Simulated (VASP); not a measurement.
A run of VASP 6.6.1 is set up as follows.

Contents of POSCAR:

```
CO2
1.0
   -1.9548155986      1.9548155986      2.9675093559
    1.9548155986     -1.9548155986      2.9675093559
    1.9548155986      1.9548155986     -2.9675093559
C O
2 4
Direct
    0.0000000000      0.0000000000      0.0000000000
    0.7500000000      0.2500000000      0.5000000000
    0.3750000000      0.2923486537      0.4173486537
    1.0423486537      0.6250000000      0.9173486537
    0.7076513463      0.1250000000      0.0826513463
    0.8750000000     -0.0423486537      0.5826513463
```

The input INCAR.step1:

```
PREC = Accurate
ENCUT = 520
ISMEAR = 0
SIGMA = 0.02
LREAL = F
LASPH = T
NELM = 100
NBANDS = 25
GGA = PE
ALGO = Normal
EDIFF = 1E-4
LWAVE = T
LCHARG = F
```

INCAR.step2

```
PREC = Accurate
ENCUT = 520
EDIFF = 1E-6
ISMEAR = 0
SIGMA = 0.02
LREAL = F
LASPH = T
NELM = 100
ALGO = Normal
ISIF = 2
LWAVE = F
LCHARG = F
METAGGA = R2SCAN
LMIXTAU = T
NBANDS = 25
ISTART = 1
```

KPOINTS

```
regular mesh
0
Gamma
  8 8 8
```

Potentials or basis: VASP PAW PBE potentials, release 64 (C, O).

Command:

```console
$ cat potpaw_PBE.64/C/POTCAR potpaw_PBE.64/O/POTCAR > POTCAR
$ cp INCAR.step1 INCAR
$ mpirun -np 1 vasp_std > vasp.out
$ cp INCAR.step2 INCAR
$ mpirun -np 1 vasp_std > vasp.out
```

(1) What does it give for the band gap on the k mesh?

(2) What does it give for the largest force?

Answers

(1) 8.48 eV (least direct gap 8.88 eV).

(2) 0.129 eV/Å.

Caveat: the PAW data sets were made with another functional, which shifts forces and pressure a little.

Time and hardware: the r2SCAN single point behind this (6 atoms in its input) needed 6.9 min on one MPI rank of Intel Xeon 8259CL. The host was shared with other jobs.
